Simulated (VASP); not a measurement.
# AlN (Immm) in VASP: single point with HSE06

Aim: the single point of AlN with HSE06.

Everything below comes from runs of VASP 6.6.1. Logs are shortened: lines on timing, memory, paths and dates and some standing lists are left out, and cuts for length are marked.

## 1. The cell of the first run

Symmetry: Immm, No. 71, orthorhombic system. Conventional cell: a = 2.820 Å, b = 2.890 Å, c = 4.038 Å, α = 90.00°, β = 90.00°, γ = 90.00°. Al (site symmetry mmm) has 6 N at 2.02 Å within 2.7 Å. N (site symmetry mmm) has 6 Al at 2.02 Å within 2.7 Å.

## 2. Single point, HSE06 (shear xy strain -2.5%)

Input file POSCAR:

```
AlN
1.0
   -0.0248320819      2.0188684454      2.0188684454
    2.0188684454     -0.0248320819      2.0188684454
    1.9940363635      1.9940363635      0.0000000000
Al N
1 1
Direct
    0.0000000000      0.0000000000      0.0000000000
    0.5000000000      0.5000000000      0.5000000000
```

Input file INCAR.step1:

```
SYSTEM = AlN
ALGO = Normal
EDIFF = 1E-5
ENCUT = 520
GGA = PE
ISIF = 2
ISMEAR = 0
LASPH = .True.
LREAL = .False.
LWAVE = .True.
NBANDS = 11
NELM = 100
PREC = Accurate
SIGMA = 0.01
```

Input file INCAR.step2:

```
SYSTEM = AlN
ALGO = Normal
EDIFF = 1E-6
ENCUT = 520
GGA = PE
HFSCREEN = 0.2079
ISIF = 2
ISMEAR = 0
ISTART = 1
LASPH = .True.
LCHARG = .True.
LELF = .True.
LHFCALC = .True.
LREAL = .False.
LVHAR = .True.
LWAVE = .False.
NBANDS = 11
NELM = 100
PREC = Accurate
PRECFOCK = Normal
SIGMA = 0.01
```

Input file KPOINTS:

```
k-points
0
Gamma
  8 8 8
  0 0 0
```

Potentials or basis: VASP PAW PBE potentials, release 64 (Al, N).

On the command line:

```sh
cat potpaw_PBE.64/Al/POTCAR potpaw_PBE.64/N/POTCAR > POTCAR
cp INCAR.step1 INCAR
mpirun -np 1 vasp_std > vasp.out
cp INCAR.step2 INCAR
mpirun -np 1 vasp_std > vasp.out
```

OUTCAR:

```text
SYSTEM = AlN
   EDIFF = 1E-6
   ENCUT = 520
   GGA = PE
   HFSCREEN = 0.2079
   ISIF = 2
   ISMEAR = 0
   ISTART = 1
   LASPH = .True.
   LHFCALC = .True.
   LREAL = .False.
   NELM = 100
   PREC = Accurate
   PRECFOCK = Normal

 ion  position               nearest neighbor table
   1  0.000  0.000  0.000-   2 2.02   2 2.02   2 2.02   2 2.02   2 2.02   2 2.02
   2  0.500  0.500  0.500-   1 2.02   1 2.02   1 2.02   1 2.02   1 2.02   1 2.02

  LATTYP: Found a body centered orthorhombic cell.
 ALAT       =     2.8199932691
 B/A-ratio  =     1.0249063481
 C/A-ratio  =     1.4318250100

  Lattice vectors:

 A1 = (   0.0248320819,  -2.0188684454,  -2.0188684454)
 A2 = (  -0.0248320819,   2.0188684454,  -2.0188684454)
 A3 = (   2.0188684454,  -0.0248320819,   2.0188684454)

Analysis of symmetry for initial positions (statically):
=====================================================================
 Subroutine PRICEL returns:
 Original cell was already a primitive cell.

 Routine SETGRP: Setting up the symmetry group for a
 body centered orthorhombic supercell.

 Subroutine GETGRP returns: Found  8 space group operations
 (whereof  8 operations were pure point group operations)
 out of a pool of  8 trial point group operations.

The static configuration has the point symmetry D_2h.

Analysis of symmetry for dynamics (positions and initial velocities):
=====================================================================
 Subroutine PRICEL returns:
 Original cell was already a primitive cell.

 Routine SETGRP: Setting up the symmetry group for a
 body centered orthorhombic supercell.

 Subroutine GETGRP returns: Found  8 space group operations
 (whereof  8 operations were pure point group operations)
 out of a pool of  8 trial point group operations.

The dynamic configuration has the point symmetry D_2h.

 Subroutine INISYM returns: Found  8 space group operations
 (whereof  8 operations are pure point group operations),
 and found     1 'primitive' translations

----------------------------------------------------------------------------------------

                                     Primitive cell

  volume of cell :      16.4546

  direct lattice vectors                    reciprocal lattice vectors
    -0.024832082  2.018868445  2.018868445    -0.244654240  0.244654240  0.247663488
     2.018868445 -0.024832082  2.018868445     0.244654240 -0.244654240  0.247663488
     1.994036364  1.994036364  0.000000000     0.250747684  0.250747684 -0.247663488

  length of vectors
     2.855219122  2.855219122  2.819993269     0.425498058  0.425498058  0.432534398

  position of ions in fractional coordinates (direct lattice)
     0.000000000  0.000000000  0.000000000
     0.500000000  0.500000000  0.500000000

  ion indices of the primitive-cell ions
   primitive index   ion index
                 1           1
                 2           2

----------------------------------------------------------------------------------------

 KPOINTS: k-points

Automatic generation of k-mesh.
 Grid dimensions read from file:
 generate k-points for:    8    8    8

 Generating k-lattice:

  Cartesian coordinates                     Fractional coordinates (reciprocal lattice)
    -0.030581780  0.030581780  0.030957936     0.125000000  0.000000000  0.000000000
     0.030581780 -0.030581780  0.030957936     0.000000000  0.125000000  0.000000000
     0.031343461  0.031343461 -0.030957936     0.000000000  0.000000000  0.125000000

  Length of vectors
     0.053187257  0.053187257  0.054066800

  Shift w.r.t. Gamma in fractional coordinates (k-lattice)
     0.000000000  0.000000000  0.000000000

 Subroutine IBZKPT returns following result:
 ===========================================

 Found     95 irreducible k-points:

 Following reciprocal coordinates:
            Coordinates               Weight
  0.000000  0.000000  0.000000      1.000000
  0.125000  0.000000  0.000000      4.000000
  0.250000  0.000000  0.000000      4.000000
  0.375000 -0.000000  0.000000      4.000000
  0.500000  0.000000  0.000000      2.000000
  0.125000  0.125000  0.000000      2.000000
[... 16 lines left out ...]
  0.125000 -0.000000  0.125000      4.000000
  0.250000 -0.000000  0.125000      8.000000
 [... further k-points ...]
   k-points           NKPTS =     95   k-points in BZ     NKDIM =    512   number of bands    NBANDS=     11
   number of dos      NEDOS =    301   number of ions     NIONS =      2
   total plane-waves  NPLWV =  13824
   dimension x,y,z NGX =    24 NGY =   24 NGZ =   24
   dimension x,y,z NGXF=    48 NGYF=   48 NGZF=   48
   ions per type =               1   1
   NGX,Y,Z   is equivalent  to a cutoff of  13.97, 13.97, 14.15 a.u.
   NGXF,Y,Z  is equivalent  to a cutoff of  27.95, 27.95, 28.30 a.u.
 SYSTEM =  AlN
   PREC   = accura    normal or accurate (medium, high low for compatibility)
   ISTART =      1    job   : 0-new  1-cont  2-samecut
   ICHARG =      0    charge: 1-file 2-atom 10-const
   ISPIN  =      1    spin polarized calculation?
   LNONCOLLINEAR =      F non collinear calculations
   LSORBIT =      F    spin-orbit coupling
   LASPH  =      T    aspherical Exc in radial PAW
   ENCUT  =  520.0 eV  38.22 Ry    6.18 a.u.   5.31  5.31  5.24*2*pi/ulx,y,z
   NELM   =    100;   NELMIN=  2; NELMDL=  0     # of ELM steps
   EDIFF  = 0.1E-05   stopping-criterion for ELM
   LREAL  =      F    real-space projection
   EDIFFG = 0.1E-04   stopping-criterion for IOM
   NSW    =      0    number of steps for IOM
   IBRION =     -1    ionic relax: 0-MD 1-quasi-New 2-CG
   NFREE  =      0    steps in history (QN), initial steepest desc. (CG)
   ISIF   =      2    stress and relaxation
   ISYM   =      3    0-nonsym 1-usesym 2-fastsym
   POTIM  = 0.5000    time-step for ionic-motion
   TEBEG  =    0.0;   TEEND  =   0.0 temperature during run
   PSTRESS=    0.0 pullay stress
   NELECT =       8.0000    total number of electrons
   NUPDOWN=      -1.0000    fix difference up-down
   EMIN   =  10.00;   EMAX   =-10.00  energy-range for DOS
   EFERMI =   0.00;   METHOD = LEGACY
   ISMEAR =     0;   SIGMA  =   0.01  broadening in eV -4-tet -1-fermi 0-gaus
   EFERMI_NEDOS =   21; number of points for ismear=-14 and -15
   IALGO  =     38    algorithm
   IMIX   =      1    mixing-type and parameters
     AMIX     =   0.40;   BMIX     =  1.00
     AMIX_MAG =   1.60;   BMIX_MAG =  1.00
  volume/ion in A,a.u.               =       8.23        55.52
  Fermi-wavevector in a.u.,A,eV,Ry     =   1.287287  2.432620 22.546320  1.657108
  Thomas-Fermi vector in A             =   2.419310
   LORBIT       =      0    0 simple, 1 ext, 2 COOP (PROOUT), +10 PAW based schemes
   GGA     = PE    functional components
   LHFCALC =     T    Hartree Fock is set to
   PRECFOCK=normal    Normal, Fast or Accurate (Low or Medium for compatibility)
   ENCUT4O =  -1.0   cutoff for four orbital integrals eV
   NKREDX  =     1    reduce k-point grid by
   NKREDY  =     1    reduce k-point grid by
   NKREDZ  =     1    reduce k-point grid by
   AEXX    =    0.2500 exact exchange contribution
   HFSCREEN=    0.2079 screening length (either q_TF or 0.3 A-1)
   HFSCREENC=   0.2079 screening length for correlation (either q_TF or 0.3 A-1)
   ENCUTFOCK=  -1.0 apply spherical cutoff to Coloumb kernel
   IVDW    =     0    specifies the selected vdW correction
   LEPSILON=     F    determine dielectric tensor
   LRPA    =     F    only Hartree local field effects (RPA)
 non-spin polarized calculation
 Gauss-broadening in eV      SIGMA  =   0.01
  energy-cutoff  :      520.00
  volume of cell :       16.45
 maximum number of plane-waves:       457
 NGX is ok and might be reduce to    24

 number of electron       7.9999999 magnetization

 Free energy of the ion-electron system (eV)
  ---------------------------------------------------
  ext. energy  EPLUGINS =         0.00000000
  ---------------------------------------------------
  free energy    TOTEN  =       -17.12353732 eV

  energy without entropy =      -17.12353732  energy(sigma->0) =      -17.12353732

 E-fermi :   9.5072     XC(G=0): -10.0722

 val. band max:        9.3348333996   @ k =   0.0000   0.0000   0.0000
 cond. band min:      14.9557337736   @ k =   0.5000   0.5000   0.0000
 fundamental gap:      5.6209003740
 Fermi energy:         9.5071819129

 k-point     1 :       0.0000    0.0000    0.0000
  band No.  band energies     occupation
      1     -10.1011      2.00000
      2       8.9912      2.00000
      3       9.1566      2.00000
      4       9.3348      2.00000
      5      16.3984      0.00000
      6      22.5904      0.00000
      7      23.0055      0.00000
      8      23.3795      0.00000
      9      28.1416      0.00000
     10      28.9046      0.00000
     11      28.9156      0.00000

 k-point     2 :       0.1250    0.0000    0.0000
  band No.  band energies     occupation
      1      -9.7631      2.00000
      2       7.4266      2.00000
      3       8.9153      2.00000
      4       9.1355      2.00000
      5      17.3448      0.00000
      6      21.6306      0.00000
      7      23.3595      0.00000
      8      23.8003      0.00000
      9      26.8758      0.00000
     10      27.1037      0.00000
     11      29.4851      0.00000

 k-point     3 :       0.2500    0.0000    0.0000
  band No.  band energies     occupation
      1      -8.8024      2.00000
      2       4.3193      2.00000
      3       8.5021      2.00000
      4       8.6991      2.00000
      5      17.7043      0.00000
      6      22.0109      0.00000
      7      23.2513      0.00000
      8      23.4702      0.00000
      9      27.0083      0.00000
     10      27.5654      0.00000
     11      28.4919      0.00000
[... 267 lines left out ...]
 k-point    23 :       0.1250   -0.0000    0.1250
  band No.  band energies     occupation
      1      -9.6434      2.00000
      2       7.6907      2.00000
      3       8.5579      2.00000
      4       8.5874      2.00000
      5      17.7408      0.00000
      6      20.7299      0.00000
      7      24.0016      0.00000
      8      24.0096      0.00000
      9      24.5988      0.00000
     10      29.4325      0.00000
     11      30.9133      0.00000

 k-point    24 :       0.2500   -0.0000    0.1250
  band No.  band energies     occupation
      1      -8.8956      2.00000
      2       5.3232      2.00000
      3       8.0133      2.00000
      4       8.2155      2.00000
      5      18.5840      0.00000
      6      20.2495      0.00000
      7      22.5341      0.00000
      8      24.5454      0.00000
      9      25.6310      0.00000
     10      29.1677      0.00000
     11      30.9495      0.00000

 [... further k-points ...]

------------------------ aborting loop because EDIFF is reached ----------------------------------------

  FORCE on cell =-STRESS in cart. coord.  units (eV):
  Direction    XX          YY          ZZ          XY          YZ          ZX
  --------------------------------------------------------------------------------------
  -------------------------------------------------------------------------------------
  Total       -0.1324601     -0.1324601     -0.1600824      0.8392103      0.0000000      0.0000000
  in kB      -12.8975511    -12.8975511    -15.5871149     81.7133550      0.0000000      0.0000000
  external PRESSURE =     -13.7940724 kB  Pullay stress =       0.0000000 kB

 VOLUME and BASIS-vectors are now :
 -----------------------------------------------------------------------------
  energy-cutoff  :      520.00
  volume of cell :       16.45
      direct lattice vectors                 reciprocal lattice vectors
    -0.024832082  2.018868445  2.018868445    -0.244654240  0.244654240  0.247663488
     2.018868445 -0.024832082  2.018868445     0.244654240 -0.244654240  0.247663488
     1.994036364  1.994036364  0.000000000     0.250747684  0.250747684 -0.247663488

 POSITION                                       TOTAL-FORCE (eV/Angst)
 -----------------------------------------------------------------------------------
      0.00000      0.00000      0.00000         0.000000      0.000000      0.000000
      1.99404      1.99404      2.01887         0.000000      0.000000      0.000000
 -----------------------------------------------------------------------------------
    total drift:                                0.000022     -0.000020      0.000046

  FREE ENERGIE OF THE ION-ELECTRON SYSTEM (eV)
  ---------------------------------------------------
  free  energy   TOTEN  =       -17.1235373193 eV

  energy  without entropy=      -17.1235373193  energy(sigma->0) =      -17.12353732
```

Wall time 88 min (1 thread of Oxide Virtual Turin-like, shared host); peak memory 0.22 GiB.

What came out:

- Free energy: -17.1235 eV
- Pressure: -1.4 GPa
- Band gap on the k mesh: 5.62 eV (least direct gap 7.06 eV)

Levels at points of the mesh, in eV from the valence-band top:
| k point | band 2 | band 3 | band 4 | band 5 | band 6 | band 7 |
| --- | --- | --- | --- | --- | --- | --- |
| (0.00, 0.00, 0.00) | -0.34 | -0.18 | 0.00 | 7.06 | 13.26 | 13.67 |
| (0.50, 0.00, 0.00) | -9.29 | -1.33 | -1.17 | 7.55 | 12.55 | 12.77 |
| (0.50, 0.50, 0.00) | -8.22 | -3.50 | -2.97 | 5.62 | 6.66 | 16.12 |
| (0.00, 0.00, 0.50) | -9.11 | -1.50 | -1.35 | 7.20 | 12.15 | 12.38 |
| (0.50, 0.00, 0.50) | -8.22 | -3.24 | -3.24 | 5.84 | 6.43 | 16.07 |

Caveat: the cell differs from its parent crystal (shear xy strain -2.5%); the structure was generated, so it needn't be the stable form of AlN; the PAW data sets were made with another functional, which shifts forces and pressure a little. A k mesh can miss the band edges.
